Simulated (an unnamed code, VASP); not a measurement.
**Two plane-wave programs on TaAg2F6**

The input INCAR:

```
SYSTEM = TaAg2F6
PREC = Accurate ; ENCUT = 700
EDIFF = 1E-6 ; ISMEAR = 0
SIGMA = 0.1 ; LREAL = .False.
LASPH = .True. ; NELM = 120
ALGO = Normal ; ISIF = 2
LWAVE = .False. ; LCHARG = .False.
GGA = PE ; NBANDS = 56
GGA_COMPAT = .False.
```

Contents of KPOINTS:

```
regular mesh
0
Gamma
  4 4 4
  0 0 0
```

The input POSCAR:

```
TaAg2F6
1.0
    0.0000000000      3.8836445000      3.8836445000
    3.8836445000      0.0000000000      3.8836445000
    3.8836445000      3.8836445000      0.0000000000
Ta Ag F
1 2 6
Direct
    0.0000000000      0.0000000000      0.0000000000
    0.2500000000      0.2500000000      0.2500000000
    0.7500000000      0.7500000000      0.7500000000
    0.7500000000      0.2500000000      0.2500000000
    0.2500000000      0.7500000000      0.7500000000
    0.2500000000      0.7500000000      0.2500000000
    0.7500000000      0.2500000000      0.7500000000
    0.2500000000      0.2500000000      0.7500000000
    0.7500000000      0.7500000000      0.2500000000
```

Input for the unnamed code:

```yaml
crystal:
  lattice:
    - [0.0, 3.8836445, 3.8836445]
    - [3.8836445, 0.0, 3.8836445]
    - [3.8836445, 3.8836445, 0.0]
  atoms:
    - { symbol: Ta, position: [0.0, 0.0, 0.0] }
    - { symbol: Ag, position: [0.25, 0.25, 0.25] }
    - { symbol: Ag, position: [0.75, 0.75, 0.75] }
    - { symbol: F, position: [0.75, 0.25, 0.25] }
    - { symbol: F, position: [0.25, 0.75, 0.75] }
    - { symbol: F, position: [0.25, 0.75, 0.25] }
    - { symbol: F, position: [0.75, 0.25, 0.75] }
    - { symbol: F, position: [0.25, 0.25, 0.75] }
    - { symbol: F, position: [0.75, 0.75, 0.25] }
basis:
  ecutwfc: 420
kpoints:
  mp_grid: { grid: [4, 4, 4] }
hamiltonian:
  xc: pbe
scf:
  occupations: { method: gaussian, width: 0.1 }
  lower_state_search: "off"
output:
  forces: true
  stress: true
  eigenvalues: true
```

Change from the starting cell: ordered vacancies on the cation sites of perovskite (Fm-3m, No. 225).

Alike in both runs: task single point; functional PBE; k mesh 4 × 4 × 4; occupations gaussian, width 0.1 eV; no spin polarisation.

|  | VASP | unnamed code |
| --- | --- | --- |
| version | VASP 6.6.1 | unnamed code |
| potentials or method | VASP PAW PBE potentials, release 64 (Ta_sv_GW, Ag_sv_GW, F) | scalar-relativistic, plane waves, PAW |
| plane-wave cutoff (eV) | 700 | 420 |
| valence electrons in the cell | 93 | 93 |

|  | VASP | unnamed code | unnamed code less VASP |
| --- | --- | --- | --- |
| gap on the k mesh at the Fermi level (eV) | none | none | - |
| pressure (GPa) | 9.1 | 9.1 | +0.01 |

A gap of «none» marks a metal or a gap that the smearing closes. The functional is the same, so the differences come from potentials, cutoffs and numerics.

Spin-orbit coupling is off throughout.

How long it took:

|  | unnamed code | VASP |
| --- | --- | --- |
| wall time | 1.1 s | not given |
| run on | 1 thread | 1 core |
| processor | AMD EPYC 9B45 (Zen 5) | Intel Xeon Platinum 8375C (Ice Lake) |
| launch command | `dft run input.yaml --threads 1 --pin off --max-ram 2048MiB --backend cpu --events-out ev --progress --plain --runs-dir out` | `mpirun -np 1 vasp_std > vasp.out` |

Each time is that of a single run on a host shared with other jobs, which can slow it. A time includes anything else that the run computed. The unnamed code was a development build. These times show the scale of the cost.
